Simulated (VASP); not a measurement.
Input of a VASP 6.6.1 run:

Contents of INCAR:

```
SYSTEM = CoNiO2
ALGO     = Normal         ! electronic algorithm
EDIFF    = 1E-6           ! SCF threshold, eV
ENCUT    = 520            ! plane-wave cutoff, eV
GGA      = PS             ! functional
ISIF     = 2              ! what is computed and relaxed
ISMEAR   = -1             ! smearing method
ISPIN    = 2              ! spin polarisation
LASPH    = .True.         ! aspherical terms in the spheres
LCHARG   = .False.        ! write CHGCAR
LMAXMIX  = 4              ! l up to which the mixer works
LORBIT   = 11             ! projections on sites
LREAL    = .False.        ! projectors in reciprocal space
LWAVE    = .False.        ! write WAVECAR
MAGMOM   = 1 2 0 0        ! initial moments
NBANDS   = 28             ! bands
NELM     = 150            ! most SCF steps
PREC     = Accurate       ! precision mode
SIGMA    = 0.05           ! smearing width, eV
```

Contents of KPOINTS:

```
k-points
0
Gamma
  9 9 6
  0 0 0
```

Contents of POSCAR:

```
CoNiO2
1.0
    2.8302147520      0.0000000000      0.0000000000
    0.0000000000      2.8302147520      0.0000000000
    0.0000000000      0.0000000000      4.0145426368
Ni Co O
1 1 2
Direct
    0.0000000000      0.0000000000      0.0000000000
    0.5000000000      0.5000000000      0.5000000000
    0.0000000000      0.0000000000      0.5000000000
    0.5000000000      0.5000000000      0.0000000000
```

Potentials or basis: VASP PAW PBE potentials, release 64 (Ni, Co, O).

The run is started by

```sh
$ cat potpaw_PBE.64/Ni/POTCAR potpaw_PBE.64/Co/POTCAR potpaw_PBE.64/O/POTCAR > POTCAR
$ mpirun -np 1 vasp_std > vasp.out
```

Question: Predict the site moments.

Answer: Ni +0.58; Co +1.69; O +0.12, +0.09 μB.

Question: Estimate the net moment.

Answer: 2.52 μB per cell.

Question: Predict the pressure.

Answer: 20.1 GPa.

Stress tensor (GPa, compression positive):
```
20.12  0.00  0.00
 0.00 20.12  0.00
 0.00  0.00 19.94
```

Caveat: the cell stands under pressure; the PAW data sets were made with another functional, which shifts forces and pressure a little.

Run time: the PBEsol single point behind this (4 atoms in its input) took 97 s on one MPI rank of Intel Xeon 8481C. The host was shared with other jobs, which can slow a run.
